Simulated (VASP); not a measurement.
# CoSi2 (I4mm) in VASP: a series of runs

Runs on CoSi2. Level: PBEsol. Tasks: single point.

Program: VASP 6.6.1. These are calculated values, not measurements. Logs are shortened: lines on timing, memory, paths and dates and some standing lists are left out, and cuts for length are marked.

## 1. The cell of the first run

It takes space group I4mm (No. 107, tetragonal). Conventional cell: a = 3.851 Å, b = 3.851 Å, c = 5.446 Å, α = 90.00°, β = 90.00°, γ = 90.00°. Within 3.0 Å of Co (site symmetry 4mm) lie 8 Si at 2.28 to 2.44 Å. Within 3.0 Å of Si (site symmetry 2mm) lie 4 Co at 2.28 to 2.44 Å and 6 Si at 2.72 Å.

## 2. Single point, PBEsol (atoms displaced along a vibrational mode, the cell strained)

Contents of INCAR:

```
PREC = Accurate ; ENCUT = 520
EDIFF = 1E-7 ; ISMEAR = 0
SIGMA = 0.15 ; LREAL = F
LASPH = T ; NELM = 60
ALGO = Normal ; ISIF = 2
LWAVE = F ; LCHARG = T
GGA = PS ; LELF = T
LVHAR = T ; NBANDS = 16
```

Contents of KPOINTS:

```
Automatic mesh
0
Gamma
  14 14 14
```

Contents of POSCAR:

```
CoSi2
1.0
    0.0000000000      2.7227620041      2.7227620041
    2.7227620041      0.0000000000      2.7227620041
    2.7227620041      2.7227620041      0.0000000000
Co Si
1 2
Direct
    0.0120558520     -0.0120558520     -0.0120558520
    0.2373510795      0.2626489205      0.2626489205
    0.7373510795      0.7626489205      0.7626489205
```

Potentials or basis: VASP PAW PBE potentials, release 64 (Co, Si).

Launch:

```
$ cat potpaw_PBE.64/Co/POTCAR potpaw_PBE.64/Si/POTCAR > POTCAR
$ mpirun -np 1 vasp_std > vasp.out
```

OUTCAR:

```text
PREC = Accurate
   ENCUT = 520
   EDIFF = 1E-7
   ISMEAR = 0
   LREAL = F
   LASPH = T
   NELM = 60
   ISIF = 2
   GGA = PS

 ion  position               nearest neighbor table
   1  0.012  0.988  0.988-   3 2.28   3 2.28   2 2.28   2 2.28   3 2.44   3 2.44   2 2.44   2 2.44

   2  0.237  0.263  0.263-   1 2.28   1 2.28   1 2.44   1 2.44   3 2.72   3 2.72   3 2.72   3 2.72
                             3 2.72   3 2.72
   3  0.737  0.763  0.763-   1 2.28   1 2.28   1 2.44   1 2.44   2 2.72   2 2.72   2 2.72   2 2.72
                             2 2.72   2 2.72

  LATTYP: Found a face centered cubic cell.
 ALAT       =     5.4455240082

  Lattice vectors:

 A1 = (   0.0000000000,   2.7227620041,   2.7227620041)
 A2 = (   2.7227620041,   0.0000000000,   2.7227620041)
 A3 = (   2.7227620041,   2.7227620041,   0.0000000000)

Analysis of symmetry for initial positions (statically):
=====================================================================
 Subroutine PRICEL returns:
 Original cell was already a primitive cell.

 Routine SETGRP: Setting up the symmetry group for a
 face centered cubic supercell.

 Subroutine GETGRP returns: Found  8 space group operations
 (whereof  8 operations were pure point group operations)
 out of a pool of 48 trial point group operations.

The static configuration has the point symmetry C_4v.

Analysis of symmetry for dynamics (positions and initial velocities):
=====================================================================
 Subroutine PRICEL returns:
 Original cell was already a primitive cell.

 Routine SETGRP: Setting up the symmetry group for a
 face centered cubic supercell.

 Subroutine GETGRP returns: Found  8 space group operations
 (whereof  8 operations were pure point group operations)
 out of a pool of 48 trial point group operations.

The dynamic configuration has the point symmetry C_4v.

 Subroutine INISYM returns: Found  8 space group operations
 (whereof  8 operations are pure point group operations),
 and found     1 'primitive' translations

----------------------------------------------------------------------------------------

                                     Primitive cell

  volume of cell :      40.3700

  direct lattice vectors                    reciprocal lattice vectors
     0.000000000  2.722762004  2.722762004    -0.183637057  0.183637057  0.183637057
     2.722762004  0.000000000  2.722762004     0.183637057 -0.183637057  0.183637057
     2.722762004  2.722762004  0.000000000     0.183637057  0.183637057 -0.183637057

  length of vectors
     3.850566953  3.850566953  3.850566953     0.318068712  0.318068712  0.318068712

  position of ions in fractional coordinates (direct lattice)
     0.012055852  0.987944148  0.987944148
     0.237351080  0.262648920  0.262648920
     0.737351080  0.762648920  0.762648920

  ion indices of the primitive-cell ions
   primitive index   ion index
                 1           1
                 2           2
                 3           3

----------------------------------------------------------------------------------------

 KPOINTS: Automatic mesh

Automatic generation of k-mesh.
 Grid dimensions read from file:
 generate k-points for:   14   14   14

 Generating k-lattice:

  Cartesian coordinates                     Fractional coordinates (reciprocal lattice)
    -0.013116933  0.013116933  0.013116933     0.071428571  0.000000000  0.000000000
     0.013116933 -0.013116933  0.013116933     0.000000000  0.071428571  0.000000000
     0.013116933  0.013116933 -0.013116933     0.000000000  0.000000000  0.071428571

  Length of vectors
     0.022719194  0.022719194  0.022719194

  Shift w.r.t. Gamma in fractional coordinates (k-lattice)
     0.000000000  0.000000000  0.000000000

 Subroutine IBZKPT returns following result:
 ===========================================

 Found    244 irreducible k-points:

 Following reciprocal coordinates:
            Coordinates               Weight
  0.000000  0.000000  0.000000      1.000000
  0.071429  0.000000  0.000000      8.000000
  0.142857  0.000000  0.000000      8.000000
  0.214286  0.000000  0.000000      8.000000
  0.285714  0.000000  0.000000      8.000000
  0.357143  0.000000  0.000000      8.000000
[... 16 lines left out ...]
 -0.428571  0.071429  0.000000     16.000000
  0.000000 -0.428571  0.071429      8.000000
 [... further k-points ...]
   k-points           NKPTS =    244   k-points in BZ     NKDIM =    244   number of bands    NBANDS=     16
   number of dos      NEDOS =    301   number of ions     NIONS =      3
   total plane-waves  NPLWV =  27000
   dimension x,y,z NGX =    30 NGY =   30 NGZ =   30
   dimension x,y,z NGXF=    60 NGYF=   60 NGZF=   60
   ions per type =               1   2
   NGX,Y,Z   is equivalent  to a cutoff of  12.95, 12.95, 12.95 a.u.
   NGXF,Y,Z  is equivalent  to a cutoff of  25.90, 25.90, 25.90 a.u.
 SYSTEM =  unknown system
   PREC   = accura    normal or accurate (medium, high low for compatibility)
   ISTART =      0    job   : 0-new  1-cont  2-samecut
   ICHARG =      2    charge: 1-file 2-atom 10-const
   ISPIN  =      1    spin polarized calculation?
   LNONCOLLINEAR =      F non collinear calculations
   LSORBIT =      F    spin-orbit coupling
   LASPH  =      T    aspherical Exc in radial PAW
   ENCUT  =  520.0 eV  38.22 Ry    6.18 a.u.   7.16  7.16  7.16*2*pi/ulx,y,z
   NELM   =     60;   NELMIN=  2; NELMDL= -5     # of ELM steps
   EDIFF  = 0.1E-06   stopping-criterion for ELM
   LREAL  =      F    real-space projection
   EDIFFG = 0.1E-05   stopping-criterion for IOM
   NSW    =      0    number of steps for IOM
   IBRION =     -1    ionic relax: 0-MD 1-quasi-New 2-CG
   NFREE  =      0    steps in history (QN), initial steepest desc. (CG)
   ISIF   =      2    stress and relaxation
   ISYM   =      2    0-nonsym 1-usesym 2-fastsym
   POTIM  = 0.5000    time-step for ionic-motion
   TEBEG  =    0.0;   TEEND  =   0.0 temperature during run
   PSTRESS=    0.0 pullay stress
   NELECT =      17.0000    total number of electrons
   NUPDOWN=      -1.0000    fix difference up-down
   EMIN   =  10.00;   EMAX   =-10.00  energy-range for DOS
   EFERMI =   0.00;   METHOD = LEGACY
   ISMEAR =     0;   SIGMA  =   0.15  broadening in eV -4-tet -1-fermi 0-gaus
   EFERMI_NEDOS =   21; number of points for ismear=-14 and -15
   IALGO  =     38    algorithm
   IMIX   =      4    mixing-type and parameters
     AMIX     =   0.40;   BMIX     =  1.00
     AMIX_MAG =   1.60;   BMIX_MAG =  1.00
  volume/ion in A,a.u.               =      13.46        90.81
  Fermi-wavevector in a.u.,A,eV,Ry     =   1.227076  2.318837 20.486503  1.505715
  Thomas-Fermi vector in A             =   2.362053
   LORBIT       =      0    0 simple, 1 ext, 2 COOP (PROOUT), +10 PAW based schemes
   GGA     = PS    functional components
   LHFCALC =     F    Hartree Fock is set to
   AEXX    =    0.0000 exact exchange contribution
   IVDW    =     0    specifies the selected vdW correction
   LEPSILON=     F    determine dielectric tensor
   LRPA    =     F    only Hartree local field effects (RPA)
 non-spin polarized calculation
 Gauss-broadening in eV      SIGMA  =   0.15
  energy-cutoff  :      520.00
  volume of cell :       40.37
 maximum number of plane-waves:      1106
 NGX is ok and might be reduce to    30
   NGX = 15   NGY = 15   NGZ = 15

 number of electron      17.0000001 magnetization

 Free energy of the ion-electron system (eV)
  ---------------------------------------------------
  ext. energy  EPLUGINS =         0.00000000
  ---------------------------------------------------
  free energy    TOTEN  =       -20.78777448 eV

  energy without entropy =      -20.77520762  energy(sigma->0) =      -20.78149105

 E-fermi :   9.3504     XC(G=0): -11.6269

 val. band max:        9.3481606132   @ k =   0.4286   0.2143   0.0714
 cond. band min:       9.3650017333   @ k =   0.2143   0.0714   0.4286
 fundamental gap:      0.0168411202
 Fermi energy:         9.3504089299

 k-point     1 :       0.0000    0.0000    0.0000
  band No.  band energies     occupation
      1      -3.3967      2.00000
      2       5.4378      2.00000
      3       5.4829      2.00000
      4       5.4829      2.00000
      5       7.5593      2.00000
      6       7.5749      2.00000
[... 8 lines left out ...]
     15      14.8259      0.00000
     16      14.8427      0.00000

 k-point     2 :       0.0714    0.0000    0.0000
  band No.  band energies     occupation
      1      -3.3221      2.00000
      2       5.2535      2.00000
      3       5.4885      2.00000
      4       5.5090      2.00000
      5       7.5362      2.00000
      6       7.5527      2.00000
[... 8 lines left out ...]
     15      14.6217      0.00000
     16      14.7691      0.00000

 k-point     3 :       0.1429    0.0000    0.0000
  band No.  band energies     occupation
      1      -3.0991      2.00000
      2       4.7076      2.00000
      3       5.5624      2.00000
      4       5.5828      2.00000
      5       7.4799      2.00000
      6       7.4988      2.00000
[... 8 lines left out ...]
     15      14.6592      0.00000
     16      15.1230      0.00000

 k-point     4 :       0.2143    0.0000    0.0000
  band No.  band energies     occupation
      1      -2.7308      2.00000
      2       3.9330      2.00000
      3       5.6719      2.00000
      4       5.6897      2.00000
      5       7.4253      2.00000
      6       7.4476      2.00000
[... 8 lines left out ...]
     15      15.4077      0.00000
     16      16.0821      0.00000
[... 324 lines left out ...]
 k-point    22 :       0.0000    0.5000    0.0714
  band No.  band energies     occupation
      1      -0.2674      2.00000
      2       0.5285      2.00000
      3       5.8462      2.00000
      4       5.9526      2.00000
      5       7.0604      2.00000
      6       7.7120      2.00000
[... 8 lines left out ...]
     15      19.5312      0.00000
     16      19.9300      0.00000

 k-point    23 :      -0.4286    0.0714    0.0000
  band No.  band energies     occupation
      1      -0.5142      2.00000
      2       0.8010      2.00000
      3       5.7718      2.00000
      4       6.0111      2.00000
      5       7.1361      2.00000
      6       7.5593      2.00000
[... 8 lines left out ...]
     15      18.7884      0.00000
     16      19.6719      0.00000

 k-point    24 :       0.0000   -0.4286    0.0714
  band No.  band energies     occupation
      1      -0.5143      2.00000
      2       0.8014      2.00000
      3       5.7729      2.00000
      4       6.0103      2.00000
      5       7.1331      2.00000
      6       7.5463      2.00000
[... 8 lines left out ...]
     15      18.7672      0.00000
     16      19.6923      0.00000

 [... further k-points ...]

------------------------ aborting loop because EDIFF is reached ----------------------------------------

  FORCE on cell =-STRESS in cart. coord.  units (eV):
  Direction    XX          YY          ZZ          XY          YZ          ZX
  --------------------------------------------------------------------------------------
  -------------------------------------------------------------------------------------
  Total       -2.8133541     -2.6886580     -2.6886580      0.0000000      0.0000000     -0.0000000
  in kB     -111.6544263   -106.7055744   -106.7055744      0.0000000      0.0000000     -0.0000000
  external PRESSURE =    -108.3551917 kB  Pullay stress =       0.0000000 kB

 VOLUME and BASIS-vectors are now :
 -----------------------------------------------------------------------------
  energy-cutoff  :      520.00
  volume of cell :       40.37
      direct lattice vectors                 reciprocal lattice vectors
     0.000000000  2.722762004  2.722762004    -0.183637057  0.183637057  0.183637057
     2.722762004  0.000000000  2.722762004     0.183637057 -0.183637057  0.183637057
     2.722762004  2.722762004  0.000000000     0.183637057  0.183637057 -0.183637057

 POSITION                                       TOTAL-FORCE (eV/Angst)
 -----------------------------------------------------------------------------------
      5.37987      2.72276      2.72276         1.250110      0.000000      0.000000
      1.43026      1.36138      1.36138        -0.625055      0.000000      0.000000
      4.15302      4.08414      4.08414        -0.625055      0.000000      0.000000
 -----------------------------------------------------------------------------------
    total drift:                                0.000321     -0.000001     -0.000001

  FREE ENERGIE OF THE ION-ELECTRON SYSTEM (eV)
  ---------------------------------------------------
  free  energy   TOTEN  =       -20.7877744757 eV

  energy  without entropy=      -20.7752076196  energy(sigma->0) =      -20.78149105
```

Wall time 4.7 min (1 thread of Intel Xeon 8259CL, shared host); peak memory 0.29 GiB.

Results:

| Item | Value |
| --- | --- |
| Free energy | -20.7878 eV |
| Pressure | -10.8 GPa |
| Largest force | 1.250 eV/Å |
| Band gap on the k mesh | zero (an odd number of electrons rules out a gap without spin polarisation) |

Forces in eV/Å, atoms in the order of the input:
```
Co   1.250  0.000  0.000
Si  -0.625  0.000  0.000
Si  -0.625  0.000  0.000
```

Levels at points of the mesh, in eV from the Fermi level:
| k point | band 6 | band 7 | band 8 | band 9 | band 10 | band 11 | band 12 | band 13 |
| --- | --- | --- | --- | --- | --- | --- | --- | --- |
| (0.00, 0.00, 0.00) | -1.78 | 0.28 | 2.97 | 2.97 | 3.27 | 3.44 | 3.62 | 3.62 |
| (0.50, 0.00, 0.00) | -1.60 | -1.54 | -0.41 | -0.36 | 2.34 | 3.26 | 3.41 | 3.90 |
| (0.50, 0.50, 0.00) | -1.91 | -1.84 | -1.77 | -1.25 | 1.35 | 2.83 | 8.45 | 9.10 |
| (0.00, 0.50, 0.50) | -1.81 | -1.81 | -1.76 | -1.27 | 1.34 | 2.82 | 8.57 | 9.06 |

Caveat: the cell differs from its parent crystal (atoms displaced along a vibrational mode, the cell strained); the cell stands under tension; the PAW data sets were made with another functional, which shifts forces and pressure a little; the run has no spin polarisation. Spin polarisation is off, so any magnetic state and its effect on volume and gap are missing.

## 3. Single point, PBEsol (atoms displaced along a vibrational mode, the cell strained)

Contents of INCAR:

```
PREC = Accurate
ENCUT = 520
EDIFF = 1E-6
ISMEAR = 0
SIGMA = 0.15
LREAL = False
LASPH = True
NELM = 100
ALGO = Normal
ISIF = 2
LWAVE = False
LCHARG = False
GGA = PS
NBANDS = 16
```

Contents of KPOINTS:

```
regular mesh
0
Gamma
  14 14 14
```

Contents of POSCAR:

```
CoSi2
1.0
    0.0000000000      2.7227620041      2.7227620041
    2.7227620041      0.0000000000      2.7227620041
    2.7227620041      2.7227620041      0.0000000000
Co Si
1 2
Direct
    0.0160744693     -0.0160744693     -0.0160744693
    0.2331347727      0.2668652273      0.2668652273
    0.7331347727      0.7668652273      0.7668652273
```

Potentials or basis: VASP PAW PBE potentials, release 64 (Co, Si).

Launch:

```
$ cat potpaw_PBE.64/Co/POTCAR potpaw_PBE.64/Si/POTCAR > POTCAR
$ mpirun -np 1 vasp_std > vasp.out
```

It took 3.9 min on 1 thread of Intel Xeon 8259CL, shared host; peak memory 0.29 GiB.

It converged, with:

```yaml
Free_energy: -20.7223 eV
Pressure: -9.9 GPa
Largest_force: 1.669 eV/Å
Band_gap_on_the_k_mesh: zero (an odd number of electrons rules out a gap without spin polarisation)
```

Forces on the atoms (eV/Å):
```
Co   1.669  0.000  0.000
Si  -0.835  0.000  0.000
Si  -0.835  0.000  0.000
```

Stress tensor (GPa, compression positive):
```
-10.55   0.00   0.00
  0.00  -9.63   0.00
  0.00   0.00  -9.63
```

Levels at points of the mesh, in eV from the Fermi level:
```csv
k point,band 5,band 6,band 7,band 8,band 9,band 10,band 11,band 12,band 13,band 14
"(0.00, 0.00, 0.00)",-1.82,-1.79,0.26,2.85,2.85,3.30,3.47,3.70,3.70,5.49
"(0.50, 0.00, 0.00)",-2.14,-1.67,-1.56,-0.38,-0.31,2.25,3.25,3.49,3.88,10.12
"(0.50, 0.50, 0.00)",-3.53,-1.95,-1.84,-1.76,-1.27,1.33,2.81,8.39,9.09,9.13
"(0.00, 0.50, 0.50)",-3.58,-1.78,-1.78,-1.75,-1.31,1.32,2.79,8.60,9.04,9.04
```

Caveat: the cell differs from its parent crystal (atoms displaced along a vibrational mode, the cell strained); the cell stands under tension; the PAW data sets were made with another functional, which shifts forces and pressure a little; the run has no spin polarisation. Spin polarisation is off, so any magnetic state and its effect on volume and gap are missing.

## 4. Single point, PBEsol (atoms displaced along a vibrational mode, the cell strained)

Contents of INCAR:

```
SYSTEM = CoSi2
PREC     = Accurate       ! precision mode
ENCUT    = 520            ! plane-wave cutoff, eV
EDIFF    = 1E-6           ! SCF threshold, eV
ISMEAR   = 0              ! smearing method
SIGMA    = 0.15           ! smearing width, eV
LREAL    = .False.        ! projectors in reciprocal space
LASPH    = .True.         ! aspherical terms in the spheres
NELM     = 60             ! most SCF steps
ALGO     = Normal         ! electronic algorithm
ISIF     = 2              ! what is computed and relaxed
LWAVE    = .False.        ! write WAVECAR
LCHARG   = .False.        ! write CHGCAR
GGA      = PS             ! functional
NBANDS   = 16             ! bands
```

Contents of KPOINTS:

```
regular mesh
0
Gamma
  14 14 14
  0 0 0
```

Contents of POSCAR:

```
CoSi2
1.0
    0.0000000000      2.5899443453      2.5899443453
    2.5899443453      0.0000000000      2.5899443453
    2.5899443453      2.5899443453      0.0000000000
Co Si
1 2
Direct
    0.0120558520     -0.0120558520     -0.0120558520
    0.2373510795      0.2626489205      0.2626489205
    0.7373510795      0.7626489205      0.7626489205
```

Launch:

```
$ cat potpaw_PBE.64/Co/POTCAR potpaw_PBE.64/Si/POTCAR > POTCAR
$ mpirun -np 1 vasp_std > vasp.out
```

It took 2.8 min on 1 thread of Intel Xeon 8259CL, shared host; peak memory 0.26 GiB.

The run converged. Its results:

| Property | Result |
| --- | --- |
| Free energy | -20.7085 eV |
| Pressure | 19.4 GPa |
| Largest force | 2.143 eV/Å |
| Band gap on the k mesh | zero (an odd number of electrons rules out a gap without spin polarisation) |

Forces on the atoms (eV/Å):
```
Co   2.143  0.000  0.000
Si  -1.071  0.000  0.000
Si  -1.071  0.000  0.000
```

Stress tensor (GPa, compression positive):
```
18.51  0.00  0.00
 0.00 19.91  0.00
 0.00  0.00 19.91
```

Levels at points of the mesh, in eV from the Fermi level:
```csv
k point,band 5,band 6,band 7,band 8,band 9,band 10,band 11,band 12,band 13,band 14
"(0.00, 0.00, 0.00)",-2.32,-2.30,1.71,3.22,3.22,3.47,3.96,4.00,4.00,6.13
"(0.50, 0.00, 0.00)",-2.48,-2.03,-1.97,-0.48,-0.44,2.76,3.72,3.92,5.21,10.82
"(0.50, 0.50, 0.00)",-3.96,-2.34,-2.28,-2.23,-1.61,1.98,2.90,8.69,10.57,10.63
"(0.00, 0.50, 0.50)",-3.99,-2.23,-2.23,-2.21,-1.64,1.97,2.88,8.74,10.60,10.60
```

Caveat: the cell differs from its parent crystal (atoms displaced along a vibrational mode, the cell strained); the cell stands under pressure; the PAW data sets were made with another functional, which shifts forces and pressure a little; the run has no spin polarisation.

[end of part 1 of 2]

The gap in the log of VASP goes by the Fermi energy; the results here count the filled bands.